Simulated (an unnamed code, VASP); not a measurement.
**PtSe2 in VASP and in the unnamed code**

```xyz
3
Lattice="3.8139 0.0000 0.0000 -1.9069 3.3029 0.0000 0.0000 0.0000 30.0621" Properties=species:S:1:pos:R:3 pbc="T T T"
Pt    0.0000    0.0000    9.0000
Se    0.0000    2.2019   10.2604
Se    1.9069    1.1010    7.7396
```

Change from the starting cell: hydrostatic strain +3.0%.

Alike in both runs: task single point; functional HSE06; k mesh 6 × 6 × 1; no spin polarisation.

|  | VASP | unnamed code |
| --- | --- | --- |
| version | VASP 6.6.1 | unnamed code |
| potentials or method | VASP PAW PBE potentials, release 64 (Pt, Se) | plane waves, PAW |
| plane-wave cutoff (eV) | 520 | 420 |
| occupations | gaussian, width 0.01 eV | fixed |
| valence electrons in the cell | 22 | 50 |

VASP gave:

```
gap on the k mesh at the Fermi level (eV) : 2.19
rms of the force components (eV/Å)        : 0.131
```

Q: What did the unnamed code give for the same quantities?

A: gap on the k mesh at the Fermi level (eV): 2.21; rms of the force components (eV/Å): 0.124.

Atom by atom the forces differ by 0.007 eV/Å (rms over components). VASP's potentials hold 22 valence electrons a cell and the unnamed code's 50, so a difference there can come from the potentials and not from the codes. The unnamed code's warnings: stress exchange threshold loose, stress scf threshold loose.

Spin-orbit coupling is off throughout.

How long it took:

- unnamed code: 86 s of wall time on 1 NVIDIA H100 GPU, with 2 threads of an AMD EPYC 7R13 (Zen 3).

Each time is that of a single run on a shared host, so it is rough. A time includes anything else that the run computed. The unnamed code was a development build.
